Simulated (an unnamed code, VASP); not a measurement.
Given: the input of a run of the unnamed code on Bi2Te2Se.

The input input.yaml:

```yaml
crystal:
  lattice:
    - [2.1168549803, 1.2221667928, 10.3694785535]
    - [-2.1168549803, 1.2221667928, 10.3694785535]
    - [0.0, -2.4443335855, 10.3694785535]
  atoms:
    - { symbol: Bi, position: [0.39172124, 0.39172124, 0.39172124] }
    - { symbol: Bi, position: [0.60827876, 0.60827876, 0.60827876] }
    - { symbol: Te, position: [0.78040487, 0.78040487, 0.78040487] }
    - { symbol: Te, position: [0.21959513, 0.21959513, 0.21959513] }
    - { symbol: Se, position: [0.0, 0.0, 0.0] }
kpoints:
  mp_grid: { grid: [7, 7, 7] }
scf:
  occupations: { method: fermi_dirac, width: 0.05 }
hamiltonian:
  xc: pbesol
  pseudopotentials: { kind: all_electron, lapw: { basis_error: 0.001 } }
output:
  forces: true
  stress: true
  eigenvalues: true
```

Potentials or basis: all-electron LAPW, scalar-relativistic.

The run is started by

```console
$ dft run input.yaml --threads 4 --pin off --max-ram 12288MiB --backend cpu --events-out ev --progress --plain --runs-dir out
```

Task: Set up the same calculation for VASP 6.6.1. Potentials there: VASP PAW PBE potentials, release 64 (Bi_d, Te, Se).

Result: As run (the cutoff follows the program's own potentials):

INCAR

```
ALGO = Normal
EDIFF = 1E-7
ENCUT = 520
GGA = PS
ISIF = 2
ISMEAR = -1
LASPH = T
LCHARG = F
LREAL = F
LWAVE = F
NBANDS = 32
NELM = 80
PREC = Accurate
SIGMA = 0.05
```

KPOINTS

```
k-points
0
Gamma
  7 7 7
```

POSCAR

```
Bi2Te2Se
1.0
    2.1168549803      1.2221667928     10.3694785535
   -2.1168549803      1.2221667928     10.3694785535
    0.0000000000     -2.4443335855     10.3694785535
Bi Te Se
2 2 1
Direct
    0.3917212400      0.3917212400      0.3917212400
    0.6082787600      0.6082787600      0.6082787600
    0.7804048700      0.7804048700      0.7804048700
    0.2195951300      0.2195951300      0.2195951300
    0.0000000000      0.0000000000      0.0000000000
```

Potentials or basis: VASP PAW PBE potentials, release 64 (Bi_d, Te, Se).

Launch:

```bash
$ cat potpaw_PBE.64/Bi_d/POTCAR potpaw_PBE.64/Te/POTCAR potpaw_PBE.64/Se/POTCAR > POTCAR
$ mpirun -np 1 vasp_std > vasp.out
```

Both were run:

|  | VASP | unnamed code | unnamed code less VASP |
| --- | --- | --- | --- |
| gap on the k mesh at the Fermi level (eV) | 0.36 | 0.37 | +0.011 |
| least direct gap on the mesh (eV) | 0.36 | 0.37 | +0.011 |
| pressure (GPa) | 1.9 | 1.9 | -0.03 |
| traceless stress, the component that is largest in VASP (GPa) | -0.06 | -0.07 | -0.017 |
| rms of the force components (eV/Å) | 0.220 | 0.211 | -0.0092 |

VASP's potentials were made for PBE, not for PBEsol. Atom by atom the forces differ by 0.009 eV/Å (rms over components). The unnamed code ran all-electron here, and VASP with PAW potentials.

Neither program's run includes spin-orbit coupling.

Time and hardware:

|  | unnamed code | VASP |
| --- | --- | --- |
| wall time | 36 s | not given |
| run on | 4 threads | 1 core |
| processor | AMD EPYC 7R43 (Zen 3) | Intel Xeon 6975P-C (Granite Rapids) |
| launch command | `dft run input.yaml --threads 4 --pin off --max-ram 12288MiB --backend cpu --events-out ev --progress --plain --runs-dir out` | `mpirun -np 1 vasp_std > vasp.out` |

Each run was timed once on a shared host, so it is rough. A run may also have computed things that aren't shown. The unnamed code was a development build.
